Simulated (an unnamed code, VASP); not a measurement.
**SiO2 in VASP and in the unnamed code**

```xyz
6
Lattice="4.2310 0.0000 0.0000 0.0000 4.2310 0.0000 0.0000 0.0000 2.6920" Properties=species:S:1:pos:R:3 pbc="T T T"
Si    0.0000    0.0000    0.0000
Si    2.1155    2.1155    1.3460
O     1.2975    1.2975    0.0000
O     2.9335    2.9335    0.0000
O     0.8180    3.4130    1.3460
O     3.4130    0.8180    1.3460
```

Alike in both runs: functional PBE; k mesh 6 × 6 × 8; occupations gaussian, width 0.1 eV; no spin polarisation.

The unnamed code relaxed the structure, and its values are those at the end. VASP's run is a single point on that final structure, the one shown.

```csv
,VASP,unnamed code
version,VASP 6.6.1,unnamed code
potentials or method,"VASP PAW PBE potentials, release 64 (Si, O)","scalar-relativistic, plane waves, PAW"
plane-wave cutoff (eV),600,600
valence electrons in the cell,32,32
```

```tsv
	VASP	unnamed code	unnamed code less VASP
gap on the k mesh at the Fermi level (eV)	5.04	5.06	+0.019
least direct gap on the mesh (eV)	5.04	5.06	+0.019
pressure (GPa)	0.0	0.2	+0.13
rms of the force components (eV/Å)	0.006	0.016	+0.0095
```

Run times:

|  | VASP | unnamed code |
| --- | --- | --- |
| wall time | not given | 5.2 s |
| run on | 1 core | 4 threads |
| processor | Intel Xeon 8259CL | Intel Xeon Platinum 8259CL (Skylake/Cascade Lake) |
| launch command | `mpirun -np 1 vasp_std > vasp.out` | `dft run input.yaml --threads 4 --pin off --max-ram 11264MiB --backend cpu --events-out ev --progress --plain --runs-dir out` |

Each run was timed once on a host shared with other jobs, which can slow it. The unnamed code's time covers its whole relaxation, of 4 steps. The unnamed code was a development build. These times show the scale of the cost.
